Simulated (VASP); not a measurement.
Runs of VASP 6.6.1 on Pb. The structure is that of space group Fm-3m (No. 225), or close to it. The cells are those of the table. 

```tsv
level	cell	k mesh	cutoff (eV)	gap on the mesh (eV)	pressure (GPa)
r2SCAN	a = 3.566 Å, angles 60.0°, 1 atom	14 × 14 × 14	550	none	-1.1
r2SCAN	a = 3.557 Å, angles 60.0°, 1 atom	14 × 14 × 14	550	none	-0.8
PBE	a = 3.566 Å, angles 60.0°, 1 atom	8 × 8 × 8	500	none	0.0
PBE	a = 3.521 Å, angles 60.0°, 1 atom	8 × 8 × 8	500	none	(a)
```

Alike in all rows: task single point; potentials or basis VASP PAW PBE potentials, release 64 (Pb_d); no spin polarisation; smearing gaussian 0.05 eV.

**Question.** Estimate the missing entries.

**Answer.** (a) 1.7.

Caveats: spin-orbit coupling is left out, which moves the levels of the heavy elements; the PAW data sets were made with another functional, which shifts forces and pressure a little (at least some runs).

A k mesh can miss the band edges, and the runs leave out spin-orbit coupling on Pb.

A gap of «none» marks levels without a gap at the run's occupations.

Wall-clock times: PBE single point (2 runs), 11 to 20 s each; r2SCAN single point (2 runs), 66 s to 2.5 min each. They ran on one MPI rank of Intel Xeon (Emerald Rapids) or Intel Xeon 8481C. Launch command: `mpirun -np 1 vasp_std > vasp.out`. Each time covers all that its run computed. The hosts were shared with other jobs, which can slow a run.
